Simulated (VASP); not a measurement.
# CmAs (Pm-3m) in VASP: further runs

CmAs is run at these levels: PBE; tasks: single point.

All numbers are computed with VASP 6.6.1; they aren't measurements. Logs are shortened: lines on timing, memory, paths and dates and some standing lists are left out, and cuts for length are marked.

## 1. The cell of the first run

Symmetry: Pm-3m, No. 221, cubic system. The conventional cell has a = 3.679 Å, b = 3.679 Å, c = 3.679 Å, α = 90.00°, β = 90.00°, γ = 90.00°. Within 4.2 Å of Cm (site symmetry m-3m) lie 8 As at 3.19 Å and 6 Cm at 3.68 Å. Within 4.2 Å of As (site symmetry m-3m) lie 8 Cm at 3.19 Å and 6 As at 3.68 Å.

## 2. Single point, PBE, collinear spin

File INCAR:

```
SYSTEM = CmAs
ALGO = Normal
EDIFF = 1E-6
ENCUT = 520
GGA = PE
ISIF = 2
ISMEAR = 0
ISPIN = 2
LASPH = .TRUE.
LCHARG = .FALSE.
LMAXMIX = 6
LORBIT = 11
LREAL = .FALSE.
LWAVE = .FALSE.
MAGMOM = 7 0
NBANDS = 22
NELM = 150
PREC = Accurate
SIGMA = 0.05
```

File KPOINTS:

```
k-points
0
G
  10 10 10
  0 0 0
```

File POSCAR:

```
CmAs
1.0
    3.6794485134      0.0000000000      0.0000000000
    0.0000000000      3.6794485134      0.0000000000
    0.0000000000      0.0000000000      3.6794485134
Cm As
1 1
Direct
    0.0000000000      0.0000000000      0.0000000000
    0.5000000000      0.5000000000      0.5000000000
```

Potentials or basis: VASP PAW PBE potentials, release 64 (Cm, As).

Started as:

```console
$ cat potpaw_PBE.64/Cm/POTCAR potpaw_PBE.64/As/POTCAR > POTCAR
$ mpirun -np 1 vasp_std > vasp.out
```

OUTCAR:

```text
SYSTEM = CmAs
   EDIFF = 1E-6
   ENCUT = 520
   GGA = PE
   ISIF = 2
   ISMEAR = 0
   ISPIN = 2
   LASPH = .TRUE.
   LORBIT = 11
   LREAL = .FALSE.
   NELM = 150
   PREC = Accurate

 ion  position               nearest neighbor table
   1  0.000  0.000  0.000-   2 3.19   2 3.19   2 3.19   2 3.19   2 3.19   2 3.19   2 3.19   2 3.19

   2  0.500  0.500  0.500-   1 3.19   1 3.19   1 3.19   1 3.19   1 3.19   1 3.19   1 3.19   1 3.19

  LATTYP: Found a simple cubic cell.
 ALAT       =     3.6794485134

  Lattice vectors:

 A1 = (   3.6794485134,   0.0000000000,   0.0000000000)
 A2 = (   0.0000000000,   3.6794485134,   0.0000000000)
 A3 = (   0.0000000000,   0.0000000000,   3.6794485134)

Analysis of symmetry for initial positions (statically):
=====================================================================
 Subroutine PRICEL returns:
 Original cell was already a primitive cell.

 Routine SETGRP: Setting up the symmetry group for a
 simple cubic supercell.

 Subroutine GETGRP returns: Found 48 space group operations
 (whereof 48 operations were pure point group operations)
 out of a pool of 48 trial point group operations.

The static configuration has the point symmetry O_h .

Analysis of symmetry for dynamics (positions and initial velocities):
=====================================================================
 Subroutine PRICEL returns:
 Original cell was already a primitive cell.

 Routine SETGRP: Setting up the symmetry group for a
 simple cubic supercell.

 Subroutine GETGRP returns: Found 48 space group operations
 (whereof 48 operations were pure point group operations)
 out of a pool of 48 trial point group operations.

The dynamic configuration has the point symmetry O_h .

Analysis of structural, dynamic, and magnetic symmetry:
=====================================================================
 Subroutine PRICEL returns:
 Original cell was already a primitive cell.

 Routine SETGRP: Setting up the symmetry group for a
 simple cubic supercell.

 Subroutine GETGRP returns: Found 48 space group operations
 (whereof 48 operations were pure point group operations)
 out of a pool of 48 trial point group operations.

The overall configuration has the point symmetry O_h .

 Subroutine INISYM returns: Found 48 space group operations
 (whereof 48 operations are pure point group operations),
 and found     1 'primitive' translations

----------------------------------------------------------------------------------------

                                     Primitive cell

  volume of cell :      49.8136

  direct lattice vectors                    reciprocal lattice vectors
     3.679448513  0.000000000  0.000000000     0.271779859  0.000000000  0.000000000
     0.000000000  3.679448513  0.000000000     0.000000000  0.271779859  0.000000000
     0.000000000  0.000000000  3.679448513     0.000000000  0.000000000  0.271779859

  length of vectors
     3.679448513  3.679448513  3.679448513     0.271779859  0.271779859  0.271779859

  position of ions in fractional coordinates (direct lattice)
     0.000000000  0.000000000  0.000000000
     0.500000000  0.500000000  0.500000000

  ion indices of the primitive-cell ions
   primitive index   ion index
                 1           1
                 2           2

----------------------------------------------------------------------------------------

 KPOINTS: k-points

Automatic generation of k-mesh.
 Grid dimensions read from file:
 generate k-points for:   10   10   10

 Generating k-lattice:

  Cartesian coordinates                     Fractional coordinates (reciprocal lattice)
     0.027177986  0.000000000  0.000000000     0.100000000  0.000000000  0.000000000
     0.000000000  0.027177986  0.000000000     0.000000000  0.100000000  0.000000000
     0.000000000  0.000000000  0.027177986     0.000000000  0.000000000  0.100000000

  Length of vectors
     0.027177986  0.027177986  0.027177986

  Shift w.r.t. Gamma in fractional coordinates (k-lattice)
     0.000000000  0.000000000  0.000000000

 Subroutine IBZKPT returns following result:
 ===========================================

 Found     56 irreducible k-points:

 Following reciprocal coordinates:
            Coordinates               Weight
  0.000000  0.000000  0.000000      1.000000
  0.100000  0.000000  0.000000      6.000000
  0.200000  0.000000  0.000000      6.000000
  0.300000  0.000000  0.000000      6.000000
  0.400000  0.000000  0.000000      6.000000
  0.500000  0.000000  0.000000      3.000000
[... 16 lines left out ...]
  0.200000  0.100000  0.100000     24.000000
  0.300000  0.100000  0.100000     24.000000
 [... further k-points ...]
   k-points           NKPTS =     56   k-points in BZ     NKDIM =     56   number of bands    NBANDS=     22
   number of dos      NEDOS =    301   number of ions     NIONS =      2
   total plane-waves  NPLWV =  21952
   dimension x,y,z NGX =    28 NGY =   28 NGZ =   28
   dimension x,y,z NGXF=    56 NGYF=   56 NGZF=   56
   ions per type =               1   1
   NGX,Y,Z   is equivalent  to a cutoff of  12.65, 12.65, 12.65 a.u.
   NGXF,Y,Z  is equivalent  to a cutoff of  25.30, 25.30, 25.30 a.u.
 SYSTEM =  CmAs
   PREC   = accura    normal or accurate (medium, high low for compatibility)
   ISTART =      0    job   : 0-new  1-cont  2-samecut
   ICHARG =      2    charge: 1-file 2-atom 10-const
   ISPIN  =      2    spin polarized calculation?
   LNONCOLLINEAR =      F non collinear calculations
   LSORBIT =      F    spin-orbit coupling
   LASPH  =      T    aspherical Exc in radial PAW
   ENCUT  =  520.0 eV  38.22 Ry    6.18 a.u.   6.84  6.84  6.84*2*pi/ulx,y,z
   NELM   =    150;   NELMIN=  2; NELMDL= -5     # of ELM steps
   EDIFF  = 0.1E-05   stopping-criterion for ELM
   LREAL  =      F    real-space projection
   EDIFFG = 0.1E-04   stopping-criterion for IOM
   NSW    =      0    number of steps for IOM
   IBRION =     -1    ionic relax: 0-MD 1-quasi-New 2-CG
   NFREE  =      0    steps in history (QN), initial steepest desc. (CG)
   ISIF   =      2    stress and relaxation
   ISYM   =      2    0-nonsym 1-usesym 2-fastsym
   POTIM  = 0.5000    time-step for ionic-motion
   TEBEG  =    0.0;   TEEND  =   0.0 temperature during run
   PSTRESS=    0.0 pullay stress
   NELECT =      23.0000    total number of electrons
   NUPDOWN=      -1.0000    fix difference up-down
   EMIN   =  10.00;   EMAX   =-10.00  energy-range for DOS
[... 5 lines left out ...]
     AMIX     =   0.40;   BMIX     =  1.00
     AMIX_MAG =   1.60;   BMIX_MAG =  1.00
  volume/ion in A,a.u.               =      24.91       168.08
  Fermi-wavevector in a.u.,A,eV,Ry     =   1.265323  2.391114 21.783501  1.601042
  Thomas-Fermi vector in A             =   2.398582
   LORBIT       =     11    0 simple, 1 ext, 2 COOP (PROOUT), +10 PAW based schemes
   GGA     = PE    functional components
   LHFCALC =     F    Hartree Fock is set to
   AEXX    =    0.0000 exact exchange contribution
   IVDW    =     0    specifies the selected vdW correction
   LEPSILON=     F    determine dielectric tensor
   LRPA    =     F    only Hartree local field effects (RPA)
 spin polarized calculation
 Gauss-broadening in eV      SIGMA  =   0.05
  energy-cutoff  :      520.00
  volume of cell :       49.81
 maximum number of plane-waves:      1376
 NGX is ok and might be reduce to    28
   NGX = 13   NGY = 13   NGZ = 13

 number of electron      23.0000000 magnetization       6.9931954

 Free energy of the ion-electron system (eV)
  ---------------------------------------------------
  ext. energy  EPLUGINS =         0.00000000
  ---------------------------------------------------
  free energy    TOTEN  =       -24.30182795 eV

  energy without entropy =      -24.30106132  energy(sigma->0) =      -24.30144464

 E-fermi :   8.1530     XC(G=0): -10.7832

 val. band max:        8.1172760864   @ k =   0.5000   0.5000   0.2000
 cond. band min:       8.1621549504   @ k =   0.5000   0.3000   0.0000
 fundamental gap:      0.0448788641
 Fermi energy:         8.1530062100

 spin component 1

 k-point     1 :       0.0000    0.0000    0.0000
  band No.  band energies     occupation
      1     -43.9789      1.00000
      2     -13.6370      1.00000
      3     -13.6370      1.00000
      4     -13.6370      1.00000
      5      -3.3029      1.00000
      6       5.1727      1.00000
[... 14 lines left out ...]
     21      12.4028      0.00000
     22      18.3359      0.00000

 k-point     2 :       0.1000    0.0000    0.0000
  band No.  band energies     occupation
      1     -43.9778      1.00000
      2     -13.6888      1.00000
      3     -13.6323      1.00000
      4     -13.6323      1.00000
      5      -3.1832      1.00000
      6       5.0993      1.00000
[... 542 lines left out ...]
 k-point    24 :       0.3000    0.1000    0.1000
  band No.  band energies     occupation
      1     -43.9691      1.00000
      2     -13.9633      1.00000
      3     -13.6522      1.00000
      4     -13.6444      1.00000
      5      -2.2663      1.00000
      6       4.0438      1.00000
[... 14 lines left out ...]
     21      14.7365      0.00000
     22      16.0411      0.00000

 [... further k-points ...]

 spin component 2

 k-point     1 :       0.0000    0.0000    0.0000
  band No.  band energies     occupation
      1     -40.2776      1.00000
      2     -10.8960      1.00000
      3     -10.8960      1.00000
      4     -10.8960      1.00000
      5      -3.2889      1.00000
      6       7.7871      1.00000
[... 14 lines left out ...]
     21      13.7410      0.00000
     22      18.8431      0.00000

 k-point     2 :       0.1000    0.0000    0.0000
  band No.  band energies     occupation
      1     -40.2762      1.00000
      2     -10.9642      1.00000
      3     -10.8897      1.00000
      4     -10.8897      1.00000
      5      -3.1634      1.00000
      6       6.9576      1.00000
[... 542 lines left out ...]
 k-point    24 :       0.3000    0.1000    0.1000
  band No.  band energies     occupation
      1     -40.2654      1.00000
      2     -11.3131      1.00000
      3     -10.9135      1.00000
      4     -10.8995      1.00000
      5      -2.2468      1.00000
      6       4.5655      1.00000
[... 14 lines left out ...]
     21      15.6465      0.00000
     22      16.6252      0.00000

 [... further k-points ...]
[... 5 lines left out ...]
  --------------------------------------------------------------------------------------
  -------------------------------------------------------------------------------------
  Total       -1.2109567     -1.2109567     -1.2109567     -0.0000000     -0.0000000     -0.0000000
  in kB      -38.9485230    -38.9485230    -38.9485230     -0.0000000     -0.0000000     -0.0000000
  external PRESSURE =     -38.9485230 kB  Pullay stress =       0.0000000 kB

 VOLUME and BASIS-vectors are now :
 -----------------------------------------------------------------------------
  energy-cutoff  :      520.00
  volume of cell :       49.81
      direct lattice vectors                 reciprocal lattice vectors
     3.679448513  0.000000000  0.000000000     0.271779859  0.000000000  0.000000000
     0.000000000  3.679448513  0.000000000     0.000000000  0.271779859  0.000000000
     0.000000000  0.000000000  3.679448513     0.000000000  0.000000000  0.271779859

 POSITION                                       TOTAL-FORCE (eV/Angst)
 -----------------------------------------------------------------------------------
      0.00000      0.00000      0.00000         0.000000      0.000000      0.000000
      1.83972      1.83972      1.83972         0.000000      0.000000      0.000000
 -----------------------------------------------------------------------------------
    total drift:                               -0.000000      0.000000     -0.000000

  FREE ENERGIE OF THE ION-ELECTRON SYSTEM (eV)
  ---------------------------------------------------
  free  energy   TOTEN  =       -24.3018279534 eV

  energy  without entropy=      -24.3010613174  energy(sigma->0) =      -24.30144464

 total charge

# of ion       s       p       d       f       tot
--------------------------------------------------
    1        2.165   6.239   0.673   7.045  16.122
    2        1.225   1.525   0.019   0.000   2.769
--------------------------------------------------
tot          3.390   7.764   0.692   7.045  18.891

 magnetization (x)

# of ion       s       p       d       f       tot
--------------------------------------------------
    1        0.040  -0.099   0.221   6.607   6.769
    2       -0.001  -0.119   0.006   0.000  -0.115
--------------------------------------------------
tot          0.039  -0.219   0.227   6.607   6.654
```

Wall time 78 s (1 thread of Intel Xeon 6975P-C (Granite Rapids), shared host); peak memory 0.26 GiB.

What came out:

- Free energy: -24.3018 eV
- Pressure: -3.9 GPa
- Band gap on the k mesh: zero (filled and empty bands overlap)
- Net moment: 6.99 μB per cell
- Site moments: Cm +6.77; As -0.12 μB
- Valence electrons inside the program's atomic spheres: Cm 16.12; As 2.77

Levels at points of the mesh, in eV from the Fermi level:
Spin up:
| k point | band 13 | band 14 | band 15 | band 16 | band 17 | band 18 |
| --- | --- | --- | --- | --- | --- | --- |
| (0.00, 0.00, 0.00) | -1.12 | -1.12 | 0.77 | 0.77 | 0.77 | 1.50 |
| (0.50, 0.00, 0.00) | -2.67 | -0.97 | -0.97 | -0.23 | 4.76 | 5.21 |
| (0.50, 0.50, 0.00) | -1.97 | -1.97 | -1.39 | 1.71 | 2.06 | 2.06 |
| (0.50, 0.50, 0.50) | -2.72 | -2.72 | -2.50 | 4.77 | 4.77 | 4.77 |
Spin down:
| k point | band 4 | band 5 | band 6 | band 7 | band 8 | band 9 | band 10 | band 11 | band 12 | band 13 |
| --- | --- | --- | --- | --- | --- | --- | --- | --- | --- | --- |
| (0.00, 0.00, 0.00) | -19.05 | -11.44 | -0.37 | -0.37 | -0.37 | 0.12 | 0.12 | 0.95 | 0.95 | 0.95 |
| (0.50, 0.00, 0.00) | -18.98 | -9.87 | -5.05 | -0.71 | -0.71 | 0.55 | 0.81 | 0.94 | 0.94 | 0.98 |
| (0.50, 0.50, 0.00) | -18.93 | -10.04 | -2.45 | -2.45 | -0.25 | -0.18 | 0.88 | 0.88 | 1.25 | 1.25 |
| (0.50, 0.50, 0.50) | -19.44 | -9.15 | -3.84 | -3.84 | -3.84 | 0.94 | 0.94 | 0.94 | 1.23 | 1.24 |

Caveat: the magnetic or orbital state may not be the lowest; the cell stands under tension; spin-orbit coupling is left out, which moves the levels of the heavy elements.

## 3. Single point, PBE, collinear spin (24.49 Å³/atom)

This run uses another cell than the first one, of 24.49 Å³/atom.

File INCAR:

```
PREC = Accurate
ENCUT = 520
EDIFF = 1E-6
ISMEAR = 0
SIGMA = 0.05
LREAL = F
LASPH = T
NELM = 150
ALGO = Normal
ISIF = 2
LWAVE = F
LCHARG = F
ISPIN = 2
MAGMOM = 7.45 0
LORBIT = 11
LMAXMIX = 6
GGA = PE
NBANDS = 22
```

File KPOINTS:

```
Automatic mesh
0
Gamma
  10 10 10
```

File POSCAR:

```
CmAs
1.0
    3.6587894035      0.0000000000      0.0000000000
    0.0000000000      3.6587894035      0.0000000000
    0.0000000000      0.0000000000      3.6587894035
Cm As
1 1
Direct
    0.0000000000      0.0000000000      0.0000000000
    0.5000000000      0.5000000000      0.5000000000
```

Potentials or basis: VASP PAW PBE potentials, release 64 (Cm, As).

Started as:

```console
$ cat potpaw_PBE.64/Cm/POTCAR potpaw_PBE.64/As/POTCAR > POTCAR
$ mpirun -np 1 vasp_std > vasp.out
```

It took 1.7 min on 1 thread of Intel Xeon 6975P-C (Granite Rapids), shared host; peak memory 0.26 GiB.

It converged, with:

| Item | Value |
| --- | --- |
| Free energy | -24.3194 eV |
| Pressure | -3.0 GPa |
| Band gap on the k mesh | zero (filled and empty bands overlap) |
| Net moment | 6.99 μB per cell |
| Site moments | Cm +6.77; As -0.12 μB |
| Valence electrons inside the program's atomic spheres | Cm 16.14; As 2.78 |

Levels at points of the mesh, in eV from the Fermi level:
Spin up:
| k point | band 12 | band 13 | band 14 | band 15 | band 16 | band 17 | band 18 | band 19 |
| --- | --- | --- | --- | --- | --- | --- | --- | --- |
| (0.00, 0.00, 0.00) | -2.65 | -1.17 | -1.17 | 0.81 | 0.81 | 0.81 | 1.64 | 4.31 |
| (0.50, 0.00, 0.00) | -2.63 | -2.63 | -1.00 | -1.00 | -0.26 | 4.84 | 5.31 | 6.05 |
| (0.50, 0.50, 0.00) | -2.62 | -1.95 | -1.95 | -1.42 | 1.76 | 2.07 | 2.07 | 2.47 |
| (0.50, 0.50, 0.50) | -2.69 | -2.69 | -2.69 | -2.46 | 4.86 | 4.86 | 4.86 | 6.69 |
Spin down:
```csv
k point,band 4,band 5,band 6,band 7,band 8,band 9,band 10,band 11,band 12,band 13
"(0.00, 0.00, 0.00)",-19.02,-11.52,-0.37,-0.37,-0.37,0.08,0.08,0.97,0.97,0.97
"(0.50, 0.00, 0.00)",-18.95,-9.88,-5.12,-0.73,-0.73,0.55,0.83,0.96,0.96,1.00
"(0.50, 0.50, 0.00)",-18.89,-10.08,-2.47,-2.47,-0.26,-0.19,0.90,0.90,1.28,1.28
"(0.50, 0.50, 0.50)",-19.43,-9.15,-3.92,-3.92,-3.92,0.96,0.96,0.96,1.27,1.27
```

Caveat: the magnetic or orbital state may not be the lowest; spin-orbit coupling is left out, which moves the levels of the heavy elements.

(Continued in part 2 of 2.)

The gap in the log of VASP goes by the Fermi energy; the results here count the filled bands.